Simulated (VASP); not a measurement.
RbIr:

```xyz
2
Lattice="0.0000 3.2008 3.2008 3.2008 0.0000 3.2008 3.2008 3.2008 0.0000" Properties=species:S:1:pos:R:3 pbc="T T T"
Rb    0.0000    0.0000    0.0000
Ir    3.2008    3.2008    3.2008
```

Base run:

```yaml
Program: VASP 6.6.1
Functional: PBE
Potentials_or_basis: VASP PAW PBE potentials, release 64 (Rb_sv, Ir)
Cutoff: 500 eV
k_mesh: 5 × 5 × 5
Occupations: fermi-dirac, width 0.1 eV
Spin: no spin polarisation
```

Its results: pressure 2.2 GPa.

**Question.** The run is repeated on the same cell with these changes: spin from no spin polarisation to non-collinear spin, zero start, spin-orbit coupling; further incar settings from ALGO = Normal; EDIFF = 1e-06; NBANDS = 16 to ALGO = Normal; EDIFF = 1e-06; NBANDS = 30. What comes out?

**Answer.** Pressure 4.0 GPa; net moment 0.00 μB per cell.

Caveats: the cell stands under pressure (at least some runs).

Wall-clock times with 2 atoms in the input: PBE single point, 29 s; PBE single point with spin-orbit coupling, 2.3 min. They ran on one MPI rank of Intel Xeon 8481C. Each time covers all that its run computed. The hosts were shared, so the times are rough.
